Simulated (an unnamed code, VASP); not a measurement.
## Sb in VASP and in the unnamed code

```
CELL_PARAMETERS angstrom
2.14560 1.23876 3.65874
-2.14560 1.23876 3.65874
0.00000 -2.47753 3.65874
ATOMIC_POSITIONS crystal
Sb 0.23594 0.23594 0.23594
Sb 0.76406 0.76406 0.76406
```

Alike in both runs: task single point; functional LDA; k mesh 9 × 9 × 9; occupations methfessel-paxton of order 1, width 1 eV; no spin polarisation.

|  | VASP | unnamed code |
| --- | --- | --- |
| version | VASP 6.6.1 | unnamed code |
| potentials or method | VASP PAW LDA potentials, release 64 (Sb), cutoff 520 eV | plane waves (420 eV) with PAW, scalar-relativistic |
| valence electrons in the cell | 10 | 30 |

The unnamed code gave:

* pressure (GPa): -0.3
* traceless stress, the component that is largest in VASP (GPa): 0.15

Task: Estimate VASP's values.

Result: Pressure (GPa): 0.0; traceless stress, the component that is largest in VASP (GPa): 0.09.

LDA's correlation is that of Perdew and Zunger in VASP and of Perdew and Wang (1992) in the unnamed code. VASP's potentials hold 10 valence electrons a cell and the unnamed code's 30, so a difference there can come from the potentials and not from the codes.

Neither program's run includes spin-orbit coupling.

How long it took:

- unnamed code: 4 s of wall time on 2 threads of an Intel Xeon Platinum 8259CL (Skylake/Cascade Lake), started by `dft run input.yaml --threads 2 --pin off --max-ram 5120MiB --backend cpu --events-out ev --progress --plain --runs-dir out`.

Each run was timed once on a host shared with other jobs, which can slow it. A time includes anything else that the run computed. The unnamed code was a development build. These times show the scale of the cost.
